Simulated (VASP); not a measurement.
# YNbSe4 (F-43m) in VASP: further runs, part 2 of 2

VASP 6.6.1. The steps go on from the part before.

## 3. Relaxation of cell and atoms, PBE, collinear spin

This run uses another cell than the first one, of 26.54 Å³/atom.

File INCAR:

```
PREC = Accurate
ENCUT = 600
EDIFF = 1E-6
ISMEAR = 0
SIGMA = 0.1
LREAL = F
LASPH = T
NELM = 150
ALGO = Normal
ISIF = 3
LWAVE = F
LCHARG = F
ISPIN = 2
MAGMOM = 0.17 2.04 0.01 0.01 0.01 0.01
LORBIT = 11
LMAXMIX = 4
GGA = PE
IBRION = 2
NSW = 90
EDIFFG = -0.04
```

File KPOINTS:

```
regular mesh
0
Gamma
  4 4 4
```

File POSCAR:

```
YNbSe4
1.0
    0.0000000000      4.3020900600      4.3020900600
    4.3020900600      0.0000000000      4.3020900600
    4.3020900600      4.3020900600      0.0000000000
Y Nb Se
1 1 4
Direct
    0.0000000000      0.0000000000      0.0000000000
    0.7500000000      0.7500000000      0.7500000000
    0.8731060000      0.3756313300      0.3756313300
    0.3756313300      0.3756313300      0.3756313300
    0.3756313300      0.8731060000      0.3756313300
    0.3756313300      0.3756313300      0.8731060000
```

Potentials or basis: VASP PAW PBE potentials, release 64 (Y_sv, Nb_sv, Se).

Run with:

```console
$ cat potpaw_PBE.64/Y_sv/POTCAR potpaw_PBE.64/Nb_sv/POTCAR potpaw_PBE.64/Se/POTCAR > POTCAR
$ mpirun -np 1 vasp_std > vasp.out
```

OUTCAR:

```text
PREC = Accurate
   ENCUT = 600
   EDIFF = 1E-6
   ISMEAR = 0
   LREAL = F
   LASPH = T
   NELM = 150
   ISIF = 3
   ISPIN = 2
   LORBIT = 11
   GGA = PE
   IBRION = 2
   NSW = 90
   EDIFFG = -0.04

 ion  position               nearest neighbor table
   1  0.000  0.000  0.000-   3 3.57   5 3.57   6 3.57   4 3.57   4 3.57   4 3.57   3 3.57   3 3.57
                             6 3.57   5 3.57   5 3.57   6 3.57
   2  0.750  0.750  0.750-
   3  0.873  0.376  0.376-   1 3.57   1 3.57   1 3.57
   4  0.376  0.376  0.376-   1 3.57   1 3.57   1 3.57
   5  0.376  0.873  0.376-   1 3.57   1 3.57   1 3.57
   6  0.376  0.376  0.873-   1 3.57   1 3.57   1 3.57

  LATTYP: Found a face centered cubic cell.
 ALAT       =     8.6041801200

  Lattice vectors:

 A1 = (   0.0000000000,   4.3020900600,   4.3020900600)
 A2 = (   4.3020900600,   0.0000000000,   4.3020900600)
 A3 = (   4.3020900600,   4.3020900600,   0.0000000000)

Analysis of symmetry for initial positions (statically):
=====================================================================
 Subroutine PRICEL returns:
 Original cell was already a primitive cell.

 Routine SETGRP: Setting up the symmetry group for a
 face centered cubic supercell.

 Subroutine GETGRP returns: Found 24 space group operations
 (whereof 24 operations were pure point group operations)
 out of a pool of 48 trial point group operations.

The static configuration has the point symmetry T_d .

Analysis of symmetry for dynamics (positions and initial velocities):
=====================================================================
 Subroutine PRICEL returns:
 Original cell was already a primitive cell.

 Routine SETGRP: Setting up the symmetry group for a
 face centered cubic supercell.

 Subroutine GETGRP returns: Found 24 space group operations
 (whereof 24 operations were pure point group operations)
 out of a pool of 48 trial point group operations.

The dynamic configuration has the point symmetry T_d .

Analysis of structural, dynamic, and magnetic symmetry:
=====================================================================
 Subroutine PRICEL returns:
 Original cell was already a primitive cell.

 Routine SETGRP: Setting up the symmetry group for a
 face centered cubic supercell.

 Subroutine GETGRP returns: Found 24 space group operations
 (whereof 24 operations were pure point group operations)
 out of a pool of 48 trial point group operations.

The overall configuration has the point symmetry T_d .

 Subroutine INISYM returns: Found 24 space group operations
 (whereof 24 operations are pure point group operations),
 and found     1 'primitive' translations

----------------------------------------------------------------------------------------

                                     Primitive cell

  volume of cell :     159.2460

  direct lattice vectors                    reciprocal lattice vectors
     0.000000000  4.302090060  4.302090060    -0.116222579  0.116222579  0.116222579
     4.302090060  0.000000000  4.302090060     0.116222579 -0.116222579  0.116222579
[... 54 lines left out ...]
  0.500000  0.250000  0.000000     24.000000
 -0.250000  0.250000  0.000000     12.000000
  0.500000  0.500000  0.000000      3.000000
 -0.250000  0.500000  0.250000      6.000000
   k-points           NKPTS =      8   k-points in BZ     NKDIM =      8   number of bands    NBANDS=     29
   number of dos      NEDOS =    301   number of ions     NIONS =      6
   total plane-waves  NPLWV = 125000
   dimension x,y,z NGX =    50 NGY =   50 NGZ =   50
   dimension x,y,z NGXF=   100 NGYF=  100 NGZF=  100
   ions per type =               1   1   4
   NGX,Y,Z   is equivalent  to a cutoff of  13.66, 13.66, 13.66 a.u.
   NGXF,Y,Z  is equivalent  to a cutoff of  27.32, 27.32, 27.32 a.u.
 SYSTEM =  unknown system
   PREC   = accura    normal or accurate (medium, high low for compatibility)
   ISTART =      0    job   : 0-new  1-cont  2-samecut
   ICHARG =      2    charge: 1-file 2-atom 10-const
   ISPIN  =      2    spin polarized calculation?
   LNONCOLLINEAR =      F non collinear calculations
   LSORBIT =      F    spin-orbit coupling
   LASPH  =      T    aspherical Exc in radial PAW
   ENCUT  =  600.0 eV  44.10 Ry    6.64 a.u.  12.15 12.15 12.15*2*pi/ulx,y,z
   NELM   =    150;   NELMIN=  2; NELMDL= -5     # of ELM steps
   EDIFF  = 0.1E-05   stopping-criterion for ELM
   LREAL  =      F    real-space projection
   EDIFFG = -.4E-01   stopping-criterion for IOM
   NSW    =     90    number of steps for IOM
   IBRION =      2    ionic relax: 0-MD 1-quasi-New 2-CG
   NFREE  =      1    steps in history (QN), initial steepest desc. (CG)
   ISIF   =      3    stress and relaxation
   ISYM   =      2    0-nonsym 1-usesym 2-fastsym
   POTIM  = 0.5000    time-step for ionic-motion
   TEBEG  =    0.0;   TEEND  =   0.0 temperature during run
   PSTRESS=    0.0 pullay stress
   NELECT =      48.0000    total number of electrons
   NUPDOWN=      -1.0000    fix difference up-down
   EMIN   =  10.00;   EMAX   =-10.00  energy-range for DOS
   EFERMI =   0.00;   METHOD = LEGACY
   ISMEAR =     0;   SIGMA  =   0.10  broadening in eV -4-tet -1-fermi 0-gaus
   EFERMI_NEDOS =   21; number of points for ismear=-14 and -15
   IALGO  =     38    algorithm
   IMIX   =      4    mixing-type and parameters
     AMIX     =   0.40;   BMIX     =  1.00
     AMIX_MAG =   1.60;   BMIX_MAG =  1.00
  volume/ion in A,a.u.               =      26.54       179.11
  Fermi-wavevector in a.u.,A,eV,Ry     =   1.097655  2.074267 16.392923  1.204846
  Thomas-Fermi vector in A             =   2.234019
   LORBIT       =     11    0 simple, 1 ext, 2 COOP (PROOUT), +10 PAW based schemes
   GGA     = PE    functional components
   LHFCALC =     F    Hartree Fock is set to
   AEXX    =    0.0000 exact exchange contribution
   IVDW    =     0    specifies the selected vdW correction
   LEPSILON=     F    determine dielectric tensor
   LRPA    =     F    only Hartree local field effects (RPA)
 conjugate gradient relaxation of ions
 spin polarized calculation
 Gauss-broadening in eV      SIGMA  =   0.10
  energy-cutoff  :      600.00
  volume of cell :      159.25
 maximum number of plane-waves:      5360
 NGX is ok and might be reduce to    50

--------------------------------------- Ionic step        1  -------------------------------------------

 number of electron      47.9999996 magnetization       4.3277272

 Free energy of the ion-electron system (eV)
  ---------------------------------------------------
  ext. energy  EPLUGINS =         0.00000000
  ---------------------------------------------------
  free energy    TOTEN  =       -27.47838577 eV

  energy without entropy =      -27.45208700  energy(sigma->0) =      -27.46523638

 E-fermi :   4.7102     XC(G=0):  -9.6579

 val. band max:        4.6594180267   @ k =  -0.2500   0.5000   0.2500
 cond. band min:       4.7530573486   @ k =   0.2500   0.0000   0.0000
 fundamental gap:      0.0936393219
 Fermi energy:         4.7102086870

 spin component 1

 k-point     1 :       0.0000    0.0000    0.0000
  band No.  band energies     occupation
      1     -51.4074      1.00000
      2     -39.8240      1.00000
      3     -27.5607      1.00000
      4     -27.5607      1.00000
      5     -27.5607      1.00000
      6     -19.7247      1.00000
[... 663 lines left out ...]
--------------------------------------- Ionic step        5  -------------------------------------------

 number of electron      48.0000002 magnetization       2.6405930

 Free energy of the ion-electron system (eV)
  ---------------------------------------------------
  ext. energy  EPLUGINS =         0.00000000
  ---------------------------------------------------
  free energy    TOTEN  =       -28.09841209 eV

  energy without entropy =      -28.06856632  energy(sigma->0) =      -28.08348921

 E-fermi :   6.4842     XC(G=0): -10.5168

 val. band max:        6.4699721138   @ k =   0.2500   0.2500   0.0000
 cond. band min:       6.4897005608   @ k =  -0.2500   0.5000   0.2500
 fundamental gap:      0.0197284469
 Fermi energy:         6.4841886148

 spin component 1

 k-point     1 :       0.0000    0.0000    0.0000
  band No.  band energies     occupation
      1     -49.4843      1.00000
      2     -37.1729      1.00000
      3     -25.6076      1.00000
      4     -25.6076      1.00000
      5     -25.6076      1.00000
      6     -17.1335      1.00000
[... 537 lines left out ...]
  FREE ENERGIE OF THE ION-ELECTRON SYSTEM (eV)
  ---------------------------------------------------
  free  energy   TOTEN  =       -28.0984120944 eV

  energy  without entropy=      -28.0685663198  energy(sigma->0) =      -28.08348921

 reached required accuracy - stopping structural energy minimisation

 total charge

# of ion       s       p       d       f       tot
--------------------------------------------------
    1        2.174   6.151   0.867   0.029   9.221
    2        2.121   5.908   2.494   0.000  10.524
    3        1.537   2.124   0.066   0.000   3.727
    4        1.537   2.124   0.066   0.000   3.727
    5        1.537   2.124   0.066   0.000   3.727
    6        1.537   2.124   0.066   0.000   3.727
--------------------------------------------------
tot         10.442  20.554   3.626   0.029  34.652

 magnetization (x)

# of ion       s       p       d       f       tot
--------------------------------------------------
    1        0.011   0.047   0.119   0.004   0.181
    2        0.027   0.017   1.541   0.000   1.586
    3        0.004  -0.005   0.006   0.000   0.005
    4        0.004  -0.005   0.006   0.000   0.005
    5        0.004  -0.005   0.006   0.000   0.005
    6        0.004  -0.005   0.006   0.000   0.005
--------------------------------------------------
tot          0.055   0.043   1.686   0.004   1.787
```

Run time: 18 min. Hardware: 1 thread of Intel Xeon 6975P-C (Granite Rapids), shared host; peak memory 0.52 GiB.

What came out:

* Free energy: -28.0984 eV
* Relaxed volume: 22.11 Å³/atom
* Relaxed cell: a = 5.725 Å, b = 5.725 Å, c = 5.725 Å, α = 60.00°, β = 60.00°, γ = 60.00°
* Space group after relaxing (to 0.1 Å): F-43m (No. 216)
* Energy gained by relaxing: 103.3 meV/atom
* Ionic steps: 5
* Pressure after relaxing: 0.0 GPa
* Largest force after relaxing: 0.013 eV/Å
* Net moment: 2.64 μB per cell
* Site moments: Y +0.18; Nb +1.59; Se +0.01 μB
* Valence electrons inside the program's atomic spheres: Y 9.22; Nb 10.52; Se 3.73

Forces in eV/Å, atoms in the order of the input:
```
Y    0.000  0.000  0.000
Nb   0.000  0.000  0.000
Se  -0.007  0.007  0.007
Se  -0.007 -0.007 -0.007
Se   0.007 -0.007  0.007
Se   0.007  0.007 -0.007
```

Step by step:
```csv
step,energy change (eV),largest force (eV/Å),pressure (GPa),volume (Å³)
1,0.0000,0.0309,-7.08,159.25
2,-0.6167,0.1213,-0.46,133.71
3,-0.6181,0.1291,0.15,132.22
4,-0.6183,0.1265,-0.05,132.73
5,-0.6200,0.0128,-0.04,132.65
```

Final structure:
```cif
data_structure
_symmetry_space_group_name_H-M 'P 1'
_symmetry_Int_Tables_number 1
_cell_length_a 5.7246
_cell_length_b 5.7246
_cell_length_c 5.7246
_cell_angle_alpha 60.000
_cell_angle_beta 60.000
_cell_angle_gamma 60.000
_cell_volume 132.65
loop_
_atom_site_label
_atom_site_type_symbol
_atom_site_fract_x
_atom_site_fract_y
_atom_site_fract_z
_atom_site_occupancy
Y1 Y 0.00000 0.00000 0.00000 1
Nb1 Nb 0.75000 0.75000 0.75000 1
Se1 Se 0.87411 0.37530 0.37530 1
Se2 Se 0.37530 0.37530 0.37530 1
Se3 Se 0.37530 0.87411 0.37530 1
Se4 Se 0.37530 0.37530 0.87411 1
```

Levels at points of the mesh, in eV from the Fermi level:
Spin up:
| k point | band 21 | band 22 | band 23 | band 24 | band 25 | band 26 | band 27 | band 28 | band 29 |
| --- | --- | --- | --- | --- | --- | --- | --- | --- | --- |
| (0.00, 0.00, 0.00) | -0.77 | -0.77 | 0.61 | 0.61 | 0.73 | 0.73 | 0.73 | 1.57 | 1.57 |
| (0.50, 0.00, 0.00) | -2.83 | -1.65 | -0.31 | -0.31 | 0.14 | 0.18 | 0.18 | 0.82 | 1.35 |
| (0.50, 0.50, 0.00) | -2.98 | -2.98 | -1.03 | -1.03 | -0.40 | -0.15 | 0.98 | 1.27 | 1.27 |
Spin down:
| k point | band 19 | band 20 | band 21 | band 22 | band 23 | band 24 | band 25 | band 26 |
| --- | --- | --- | --- | --- | --- | --- | --- | --- |
| (0.00, 0.00, 0.00) | -1.19 | 0.33 | 0.33 | 0.33 | 0.69 | 0.69 | 0.69 | 1.86 |
| (0.50, 0.00, 0.00) | -3.07 | -3.07 | -2.74 | -0.79 | 0.78 | 0.79 | 0.79 | 1.03 |
| (0.50, 0.50, 0.00) | -3.12 | -3.07 | -2.91 | -2.91 | 0.03 | 0.03 | 0.81 | 0.96 |

Caveat: the volume moved by over 15 % at a fixed basis, so the end points are rough.

## 4. Single point, PBE

This run uses another cell than the first one, of 26.54 Å³/atom.

File INCAR:

```
PREC     = Accurate       # precision mode
ENCUT    = 500            # plane-wave cutoff, eV
EDIFF    = 1E-6           # SCF threshold, eV
ISMEAR   = 0              # smearing method
SIGMA    = 0.1            # smearing width, eV
LREAL    = False          # projectors in reciprocal space
LASPH    = True           # aspherical terms in the spheres
NELM     = 120            # most SCF steps
ALGO     = Normal         # electronic algorithm
ISIF     = 2              # what is computed and relaxed
LWAVE    = False          # write WAVECAR
LCHARG   = False          # write CHGCAR
GGA      = PE             # functional
NBANDS   = 33             # bands
GGA_COMPAT= False
```

File KPOINTS:

```
Automatic mesh
0
Gamma
  4 4 4
```

POSCAR is that of step 3.

Run with:

```console
$ cat potpaw_PBE.64/Y_sv/POTCAR potpaw_PBE.64/Nb_sv/POTCAR potpaw_PBE.64/Se/POTCAR > POTCAR
$ mpirun -np 1 vasp_std > vasp.out
```

It took 65 s on 1 thread of Intel Xeon 8481C, shared host; peak memory 0.35 GiB.

Results (log left out):

```
Free energy            : -26.9947 eV
Pressure               : -9.4 GPa
Largest force          : 0.014 eV/Å
Band gap on the k mesh : zero (bands 24 and 25 overlap by 0.56 eV)
```

Forces in eV/Å, atoms in the order of the input:
```
Y    0.000  0.000  0.000
Nb   0.000  0.000  0.000
Se   0.008 -0.008 -0.008
Se   0.008  0.008  0.008
Se  -0.008  0.008 -0.008
Se  -0.008 -0.008  0.008
```

Levels at points of the mesh, in eV from the Fermi level:
```
           k point  band 20  band 21  band 22  band 23  band 24  band 25  band 26  band 27  band 28  band 29
(0.00, 0.00, 0.00)    -0.22    -0.22    -0.22     0.40     0.40     0.40     0.91     0.91     1.31     1.31
(0.50, 0.00, 0.00)    -2.54    -2.30    -0.91     0.19     0.19     0.45     0.45     0.51     0.51     1.16
(0.50, 0.50, 0.00)    -2.52    -2.34    -2.34    -0.38    -0.38     0.09     0.21     1.02     1.02     1.08
```

Caveat: the cell stands under tension.

## 5. The runs side by side

```csv
task,spin,cell,cutoff (eV),gap on the mesh (eV),pressure (GPa),moment (μB),largest force (eV/Å)
single point,collinear,"a = 5.724 Å, angles 60.0°, 6 atoms, atomic positions A",520,none,0.0,2.64,0.05
relaxation of cell and atoms,collinear,"relaxed from a = 6.084 Å, angles 60.0°, 6 atoms, atomic positions B",600,none,0.0,2.64,0.01
single point,off,"a = 6.084 Å, angles 60.0°, 6 atoms, atomic positions B",500,none,-9.4,-,0.01
```

Alike in all rows: level PBE; potentials or basis VASP PAW PBE potentials, release 64 (Y_sv, Nb_sv, Se); k mesh 4 × 4 × 4; smearing gaussian 0.1 eV.

Caveats: the volume moved by over 15 % at a fixed basis, so the end points are rough (at least some runs); the cell stands under tension (at least some runs).

Total energies depend on the potentials used, so only differences within one code and one set of settings carry meaning.

The gap in the log of VASP goes by the Fermi energy; the results here count the filled bands.